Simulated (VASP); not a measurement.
# Ge2Sb2O (I4/mmm) in VASP: notebook

The runs below take Ge2Sb2O through single point, relaxation of cell and atoms, with PBE.

Everything below comes from runs of VASP 6.6.1. Logs are shortened: lines on timing, memory, paths and dates and some standing lists are left out, and cuts for length are marked.

## Step 1: The cell of the first run

The structure is tetragonal, space group I4/mmm (No. 139). The conventional cell has a = 4.458 Å, b = 4.458 Å, c = 10.345 Å, α = 90.00°, β = 90.00°, γ = 90.00°. Ge (site symmetry -4m2) has 4 Sb at 2.61 Å and 4 Ge at 3.15 Å and 4 O at 3.41 Å within 3.5 Å. Within 3.2 Å of Sb (site symmetry 4mm) lie 1 Sb at 2.45 Å and 4 Ge at 2.61 Å. Within 4.5 Å of O (site symmetry 4/mmm) lie 10 Sb at 3.38 to 3.95 Å and 8 Ge at 3.41 Å and 4 O at 4.46 Å.

The cell was generated, and may not be a known phase.

## Step 2: Single point, PBE

The input, INCAR:

```
SYSTEM = Ge2Sb2O
PREC = Accurate
ENCUT = 520
EDIFF = 1E-6
ISMEAR = 0
SIGMA = 0.1
LREAL = .FALSE.
LASPH = .TRUE.
NELM = 80
ALGO = Normal
ISIF = 2
LWAVE = .FALSE.
LCHARG = .FALSE.
GGA = PE
NBANDS = 30
```

The input, KPOINTS:

```
regular mesh
0
G
  6 6 6
  0 0 0
```

The input, POSCAR:

```
Ge2Sb2O
1.0
   -2.2289974200      2.2289974200      5.1723809300
    2.2289974200     -2.2289974200      5.1723809300
    2.2289974200      2.2289974200     -5.1723809300
Ge Sb O
2 2 1
Direct
    0.7500000000      0.2500000000      0.5000000000
    0.2500000000      0.7500000000      0.5000000000
    0.6184212000      0.6184212000      0.0000000000
    0.3815788000      0.3815788000      0.0000000000
    0.0000000000      0.0000000000      0.0000000000
```

Potentials or basis: VASP PAW PBE potentials, release 64 (Ge_d, Sb, O).

Command:

```
cat potpaw_PBE.64/Ge_d/POTCAR potpaw_PBE.64/Sb/POTCAR potpaw_PBE.64/O/POTCAR > POTCAR
mpirun -np 1 vasp_std > vasp.out
```

OUTCAR:

```text
SYSTEM = Ge2Sb2O
   PREC = Accurate
   ENCUT = 520
   EDIFF = 1E-6
   ISMEAR = 0
   LREAL = .FALSE.
   LASPH = .TRUE.
   NELM = 80
   ISIF = 2
   GGA = PE

 ion  position               nearest neighbor table
   1  0.750  0.250  0.500-   4 2.61   3 2.61   4 2.61   3 2.61
   2  0.250  0.750  0.500-   4 2.61   3 2.61   4 2.61   3 2.61
   3  0.618  0.618  0.000-   4 2.45   1 2.61   2 2.61   1 2.61   2 2.61
   4  0.382  0.382  0.000-   3 2.45   2 2.61   1 2.61   2 2.61   1 2.61
   5  0.000  0.000  0.000-

  LATTYP: Found a body centered tetragonal cell.
 ALAT       =     4.4579948400
 C/A-ratio  =     2.3204965980

  Lattice vectors:

 A1 = (  -2.2289974200,   2.2289974200,   5.1723809300)
 A2 = (   2.2289974200,  -2.2289974200,   5.1723809300)
 A3 = (   2.2289974200,   2.2289974200,  -5.1723809300)

Analysis of symmetry for initial positions (statically):
=====================================================================
 Subroutine PRICEL returns:
 Original cell was already a primitive cell.

 Routine SETGRP: Setting up the symmetry group for a
 body centered tetragonal supercell.

 Subroutine GETGRP returns: Found 16 space group operations
 (whereof 16 operations were pure point group operations)
 out of a pool of 16 trial point group operations.

The static configuration has the point symmetry D_4h.

Analysis of symmetry for dynamics (positions and initial velocities):
=====================================================================
 Subroutine PRICEL returns:
 Original cell was already a primitive cell.

 Routine SETGRP: Setting up the symmetry group for a
 body centered tetragonal supercell.

 Subroutine GETGRP returns: Found 16 space group operations
 (whereof 16 operations were pure point group operations)
 out of a pool of 16 trial point group operations.

The dynamic configuration has the point symmetry D_4h.

 Subroutine INISYM returns: Found 16 space group operations
 (whereof 16 operations are pure point group operations),
 and found     1 'primitive' translations

----------------------------------------------------------------------------------------

                                     Primitive cell

  volume of cell :     102.7944

  direct lattice vectors                    reciprocal lattice vectors
    -2.228997420  2.228997420  5.172380930     0.000000000  0.224316096  0.096667281
     2.228997420 -2.228997420  5.172380930     0.224316096  0.000000000  0.096667281
     2.228997420  2.228997420 -5.172380930     0.224316096  0.224316096  0.000000000

  length of vectors
     6.057258743  6.057258743  6.057258743     0.244258622  0.244258622  0.317230866

  position of ions in fractional coordinates (direct lattice)
     0.750000000  0.250000000  0.500000000
     0.250000000  0.750000000  0.500000000
     0.618421200  0.618421200  0.000000000
     0.381578800  0.381578800  0.000000000
     0.000000000  0.000000000  0.000000000

  ion indices of the primitive-cell ions
   primitive index   ion index
                 1           1
                 2           2
                 3           3
                 4           4
                 5           5

----------------------------------------------------------------------------------------

 KPOINTS: regular mesh

Automatic generation of k-mesh.
 Grid dimensions read from file:
 generate k-points for:    6    6    6

 Generating k-lattice:

  Cartesian coordinates                     Fractional coordinates (reciprocal lattice)
     0.000000000  0.037386016  0.016111213     0.166666667 -0.000000000  0.000000000
     0.037386016  0.000000000  0.016111213    -0.000000000  0.166666667  0.000000000
     0.037386016  0.037386016  0.000000000     0.000000000  0.000000000  0.166666667

  Length of vectors
     0.040709770  0.040709770  0.052871811

  Shift w.r.t. Gamma in fractional coordinates (k-lattice)
     0.000000000  0.000000000  0.000000000

 Subroutine IBZKPT returns following result:
 ===========================================

 Found     30 irreducible k-points:

 Following reciprocal coordinates:
            Coordinates               Weight
  0.000000  0.000000  0.000000      1.000000
  0.166667  0.000000 -0.000000      8.000000
  0.333333  0.000000 -0.000000      8.000000
  0.500000  0.000000 -0.000000      4.000000
  0.166667  0.166667 -0.000000      8.000000
  0.333333  0.166667 -0.000000     16.000000
[... 16 lines left out ...]
 -0.333333 -0.333333  0.166667      8.000000
 -0.166667 -0.333333  0.166667      8.000000
 [... further k-points ...]
   k-points           NKPTS =     30   k-points in BZ     NKDIM =     30   number of bands    NBANDS=     30
   number of dos      NEDOS =    301   number of ions     NIONS =      5
   total plane-waves  NPLWV = 110592
   dimension x,y,z NGX =    48 NGY =   48 NGZ =   48
   dimension x,y,z NGXF=    96 NGYF=   96 NGZF=   96
   ions per type =               2   2   1
   NGX,Y,Z   is equivalent  to a cutoff of  13.17, 13.17, 13.17 a.u.
   NGXF,Y,Z  is equivalent  to a cutoff of  26.35, 26.35, 26.35 a.u.
 SYSTEM =  Ge2Sb2O
   PREC   = accura    normal or accurate (medium, high low for compatibility)
   ISTART =      0    job   : 0-new  1-cont  2-samecut
   ICHARG =      2    charge: 1-file 2-atom 10-const
   ISPIN  =      1    spin polarized calculation?
   LNONCOLLINEAR =      F non collinear calculations
   LSORBIT =      F    spin-orbit coupling
   LASPH  =      T    aspherical Exc in radial PAW
   ENCUT  =  520.0 eV  38.22 Ry    6.18 a.u.  11.26 11.26 11.26*2*pi/ulx,y,z
   NELM   =     80;   NELMIN=  2; NELMDL= -5     # of ELM steps
   EDIFF  = 0.1E-05   stopping-criterion for ELM
   LREAL  =      F    real-space projection
   EDIFFG = 0.1E-04   stopping-criterion for IOM
   NSW    =      0    number of steps for IOM
   IBRION =     -1    ionic relax: 0-MD 1-quasi-New 2-CG
   NFREE  =      0    steps in history (QN), initial steepest desc. (CG)
   ISIF   =      2    stress and relaxation
   ISYM   =      2    0-nonsym 1-usesym 2-fastsym
   POTIM  = 0.5000    time-step for ionic-motion
   TEBEG  =    0.0;   TEEND  =   0.0 temperature during run
   PSTRESS=    0.0 pullay stress
   NELECT =      44.0000    total number of electrons
   NUPDOWN=      -1.0000    fix difference up-down
   EMIN   =  10.00;   EMAX   =-10.00  energy-range for DOS
   EFERMI =   0.00;   METHOD = LEGACY
   ISMEAR =     0;   SIGMA  =   0.10  broadening in eV -4-tet -1-fermi 0-gaus
   EFERMI_NEDOS =   21; number of points for ismear=-14 and -15
   IALGO  =     38    algorithm
   IMIX   =      4    mixing-type and parameters
     AMIX     =   0.40;   BMIX     =  1.00
     AMIX_MAG =   1.60;   BMIX_MAG =  1.00
  volume/ion in A,a.u.               =      20.56       138.74
  Fermi-wavevector in a.u.,A,eV,Ry     =   1.233775  2.331496 20.710787  1.522200
  Thomas-Fermi vector in A             =   2.368491
   LORBIT       =      0    0 simple, 1 ext, 2 COOP (PROOUT), +10 PAW based schemes
   GGA     = PE    functional components
   LHFCALC =     F    Hartree Fock is set to
   AEXX    =    0.0000 exact exchange contribution
   IVDW    =     0    specifies the selected vdW correction
   LEPSILON=     F    determine dielectric tensor
   LRPA    =     F    only Hartree local field effects (RPA)
 non-spin polarized calculation
 Gauss-broadening in eV      SIGMA  =   0.10
  energy-cutoff  :      520.00
  volume of cell :      102.79
 maximum number of plane-waves:      2804
 NGX is ok and might be reduce to    48

 number of electron      44.0000013 magnetization

 Free energy of the ion-electron system (eV)
  ---------------------------------------------------
  ext. energy  EPLUGINS =         0.00000000
  ---------------------------------------------------
  free energy    TOTEN  =       -17.93165472 eV

  energy without entropy =      -17.91550649  energy(sigma->0) =      -17.92358061

 E-fermi :   6.8104     XC(G=0): -10.2841

 val. band max:        6.8077155626   @ k =  -0.1667   0.3333   0.1667
 cond. band min:       6.8679963969   @ k =   0.3333   0.0000  -0.0000
 fundamental gap:      0.0602808343
 Fermi energy:         6.8104026134

 k-point     1 :       0.0000    0.0000    0.0000
  band No.  band energies     occupation
      1     -18.4405      2.00000
      2     -18.4327      2.00000
      3     -18.3903      2.00000
      4     -18.3903      2.00000
      5     -18.3836      2.00000
      6     -18.3819      2.00000
[... 22 lines left out ...]
     29      12.3840      0.00000
     30      13.1105      0.00000

 k-point     2 :       0.1667    0.0000   -0.0000
  band No.  band energies     occupation
      1     -18.4360      2.00000
      2     -18.4267      2.00000
      3     -18.3905      2.00000
      4     -18.3889      2.00000
      5     -18.3856      2.00000
      6     -18.3790      2.00000
[... 22 lines left out ...]
     29      12.4713      0.00000
     30      13.2939      0.00000

 k-point     3 :       0.3333    0.0000   -0.0000
  band No.  band energies     occupation
      1     -18.4242      2.00000
      2     -18.4103      2.00000
      3     -18.3967      2.00000
      4     -18.3853      2.00000
      5     -18.3850      2.00000
      6     -18.3760      2.00000
[... 22 lines left out ...]
     29      12.2556      0.00000
     30      13.3619      0.00000

 k-point     4 :       0.5000    0.0000   -0.0000
  band No.  band energies     occupation
      1     -18.4096      2.00000
      2     -18.4095      2.00000
      3     -18.3875      2.00000
      4     -18.3875      2.00000
      5     -18.3812      2.00000
      6     -18.3810      2.00000
[... 616 lines left out ...]
     29      11.9895      0.00000
     30      13.5056      0.00000

 k-point    23 :      -0.3333   -0.3333    0.1667
  band No.  band energies     occupation
      1     -18.4321      2.00000
      2     -18.4225      2.00000
      3     -18.3922      2.00000
      4     -18.3895      2.00000
      5     -18.3834      2.00000
      6     -18.3768      2.00000
[... 22 lines left out ...]
     29      11.8083      0.00000
     30      11.9507      0.00000

 k-point    24 :      -0.1667   -0.3333    0.1667
  band No.  band energies     occupation
      1     -18.4361      2.00000
      2     -18.4267      2.00000
      3     -18.3904      2.00000
      4     -18.3888      2.00000
      5     -18.3856      2.00000
      6     -18.3788      2.00000
[... 22 lines left out ...]
     29      11.3557      0.00000
     30      12.2605      0.00000

 [... further k-points ...]

------------------------ aborting loop because EDIFF is reached ----------------------------------------

  FORCE on cell =-STRESS in cart. coord.  units (eV):
  Direction    XX          YY          ZZ          XY          YZ          ZX
  --------------------------------------------------------------------------------------
  -------------------------------------------------------------------------------------
  Total        8.4396962      8.4396962     14.8591499      0.0000000     -0.0000000     -0.0000000
  in kB      131.5430085    131.5430085    231.5980628      0.0000000     -0.0000000     -0.0000000
  external PRESSURE =     164.8946933 kB  Pullay stress =       0.0000000 kB

 VOLUME and BASIS-vectors are now :
 -----------------------------------------------------------------------------
  energy-cutoff  :      520.00
  volume of cell :      102.79
      direct lattice vectors                 reciprocal lattice vectors
    -2.228997420  2.228997420  5.172380930     0.000000000  0.224316096  0.096667281
     2.228997420 -2.228997420  5.172380930     0.224316096  0.000000000  0.096667281
     2.228997420  2.228997420 -5.172380930     0.224316096  0.224316096  0.000000000

 POSITION                                       TOTAL-FORCE (eV/Angst)
 -----------------------------------------------------------------------------------
      0.00000      2.22900      2.58619        -0.000000     -0.000000      0.000000
      2.22900      0.00000      2.58619        -0.000000     -0.000000      0.000000
      0.00000      0.00000      6.39742        -0.000000     -0.000000      3.052590
      0.00000      0.00000      3.94734         0.000000      0.000000     -3.052590
      0.00000      0.00000      0.00000        -0.000000     -0.000000      0.000000
 -----------------------------------------------------------------------------------
    total drift:                                0.000000     -0.000000      0.000000

  FREE ENERGIE OF THE ION-ELECTRON SYSTEM (eV)
  ---------------------------------------------------
  free  energy   TOTEN  =       -17.9316547221 eV

  energy  without entropy=      -17.9155064925  energy(sigma->0) =      -17.92358061
```

Run time: 5 min. Hardware: 1 thread of Oxide Virtual Turin-like, shared host; peak memory 0.34 GiB.

Results:

* Free energy: -17.9317 eV
* Pressure: 16.5 GPa
* Largest force: 3.053 eV/Å
* Band gap on the k mesh: zero (bands 22 and 23 overlap by 1.31 eV)

Forces in eV/Å, atoms in the order of the input:
```
Ge   0.000  0.000  0.000
Ge   0.000  0.000  0.000
Sb   0.000  0.000  3.053
Sb   0.000  0.000 -3.053
O    0.000  0.000  0.000
```

Levels at points of the mesh, in eV from the Fermi level:
| k point | band 18 | band 19 | band 20 | band 21 | band 22 | band 23 | band 24 | band 25 | band 26 | band 27 |
| --- | --- | --- | --- | --- | --- | --- | --- | --- | --- | --- |
| (0.00, 0.00, 0.00) | -2.89 | -2.89 | -2.05 | -0.51 | -0.51 | 0.07 | 1.40 | 1.67 | 3.83 | 3.83 |
| (0.50, 0.00, 0.00) | -3.29 | -2.41 | -2.13 | -0.95 | -0.90 | 0.17 | 0.35 | 1.86 | 3.88 | 4.29 |
| (0.50, 0.50, 0.00) | -3.28 | -2.01 | -1.73 | -0.16 | 0.32 | 1.64 | 2.57 | 3.85 | 3.89 | 4.51 |
| (0.50, 0.50, 0.50) | -2.19 | -0.88 | -0.87 | -0.87 | -0.73 | -0.73 | -0.24 | 0.78 | 2.67 | 2.67 |

Caveat: the stress differs along the axes, from 13 to 23 GPa; spin-orbit coupling is left out, which moves the levels of the heavy elements; forces of over 1 eV/Å act on the atoms, so gaps and moduli don't describe the material at rest.

## Step 3: Single point, PBE

This run uses another cell than the first one, of 23.49 Å³/atom.

The input, INCAR:

```
PREC = Accurate
ENCUT = 520
EDIFF = 1E-6
ISMEAR = 0
SIGMA = 0.1
LREAL = F
LASPH = T
NELM = 80
ALGO = Normal
ISIF = 2
LWAVE = F
LCHARG = T
GGA = PE
LELF = T
LVHAR = T
NBANDS = 30
```

The input, KPOINTS:

```
regular mesh
0
Gamma
  6 6 6
```

The input, POSCAR:

```
Ge2Sb2O
1.0
   -2.8737491977      2.8737491977      3.5558581470
    2.8737491977     -2.8737491977      3.5558581470
    2.8737491977      2.8737491977     -3.5558581470
Ge Sb O
2 2 1
Direct
    0.7500000000      0.2500000000      0.5000000000
    0.2500000000      0.7500000000      0.5000000000
    0.7189231520      0.7189231520      0.0000000000
    0.2810768480      0.2810768480      0.0000000000
    0.0000000000      0.0000000000      0.0000000000
```

Potentials or basis: VASP PAW PBE potentials, release 64 (Ge_d, Sb, O).

Command:

```
cat potpaw_PBE.64/Ge_d/POTCAR potpaw_PBE.64/Sb/POTCAR potpaw_PBE.64/O/POTCAR > POTCAR
mpirun -np 1 vasp_std > vasp.out
```

Wall time 3.1 min (1 thread of Oxide Virtual Turin-like, shared host); peak memory 0.26 GiB.

It converged, with:

```
Free energy            : -22.0072 eV
Pressure               : 0.1 GPa
Largest force          : 0.049 eV/Å
Band gap on the k mesh : zero (bands 22 and 23 overlap by 2.23 eV)
```

Forces in eV/Å, atoms in the order of the input:
```
Ge   0.000  0.000  0.000
Ge   0.000  0.000  0.000
Sb   0.000  0.000 -0.049
Sb   0.000  0.000  0.049
O    0.000  0.000  0.000
```

Stress tensor (GPa, compression positive):
```
 0.16  0.00  0.00
 0.00  0.16  0.00
 0.00  0.00 -0.07
```

Levels at points of the mesh, in eV from the Fermi level:
```
           k point  band 19  band 20  band 21  band 22  band 23  band 24  band 25  band 26
(0.00, 0.00, 0.00)    -3.96    -3.46    -1.51    -1.51    -1.00     0.45     2.76     3.29
(0.50, 0.00, 0.00)    -3.20    -1.41    -0.58    -0.50     0.46     1.31     2.57     2.64
(0.50, 0.50, 0.00)    -1.93    -1.17     0.51     0.64     1.22     1.33     1.58     1.86
(0.50, 0.50, 0.50)    -2.01    -1.93    -1.93    -1.55    -1.55     1.86     3.51     4.77
```

Caveat: spin-orbit coupling is left out, which moves the levels of the heavy elements.

## Step 4: Single point, PBE

This run uses another cell than the first one, of 23.66 Å³/atom.

The input, INCAR:

```
SYSTEM = Ge2Sb2O
PREC = Accurate
ENCUT = 520
EDIFF = 1E-6
ISMEAR = 0
SIGMA = 0.1
LREAL = .False.
LASPH = .True.
NELM = 60
ALGO = Fast
ISIF = 2
LWAVE = .False.
LCHARG = .False.
GGA = PE
NBANDS = 30
```

The input, KPOINTS:

```
regular mesh
0
Gamma
  10 10 10
  0 0 0
```

The input, POSCAR:

```
Ge2Sb2O
1.0
   -2.8849457231      2.8849457231      3.5541057693
    2.8849457231     -2.8849457231      3.5541057693
    2.8849457231      2.8849457231     -3.5541057693
Ge Sb O
2 2 1
Direct
    0.7500000000      0.2500000000      0.5000000000
    0.2500000000      0.7500000000      0.5000000000
    0.7198531761      0.7198531761      0.0000000000
    0.2801468239      0.2801468239      0.0000000000
    0.0000000000      0.0000000000      0.0000000000
```

Command:

```
cat potpaw_PBE.64/Ge_d/POTCAR potpaw_PBE.64/Sb/POTCAR potpaw_PBE.64/O/POTCAR > POTCAR
mpirun -np 1 vasp_std > vasp.out
```

Run time: 10 min. Hardware: 1 thread of Oxide Virtual Turin-like, shared host; peak memory 0.45 GiB.

The run converged. Its results:

```
Free energy            : -22.0171 eV
Pressure               : 0.0 GPa
Largest force          : 0.033 eV/Å
Band gap on the k mesh : zero (bands 22 and 23 overlap by 2.28 eV)
```

Forces in eV/Å, atoms in the order of the input:
```
Ge   0.000  0.000  0.000
Ge   0.000  0.000  0.000
Sb   0.000  0.000 -0.033
Sb   0.000  0.000  0.033
O    0.000  0.000  0.000
```

Stress tensor (GPa, compression positive):
```
-0.01  0.00  0.00
 0.00 -0.01  0.00
 0.00  0.00  0.10
```

Levels at points of the mesh, in eV from the Fermi level:
```csv
k point,band 19,band 20,band 21,band 22,band 23,band 24,band 25,band 26
"(0.00, 0.00, 0.00)",-3.99,-3.52,-1.52,-1.52,-1.02,0.45,2.76,3.27
"(0.50, 0.00, 0.00)",-3.29,-1.44,-0.59,-0.50,0.43,1.28,2.53,2.56
"(0.50, 0.50, 0.00)",-1.94,-1.16,0.48,0.60,1.17,1.30,1.52,1.79
"(0.50, 0.50, 0.50)",-2.09,-1.99,-1.99,-1.56,-1.56,1.84,3.51,4.76
```

Caveat: spin-orbit coupling is left out, which moves the levels of the heavy elements.

[end of part 1 of 2]

The gap in the log of VASP goes by the Fermi energy; the results here count the filled bands.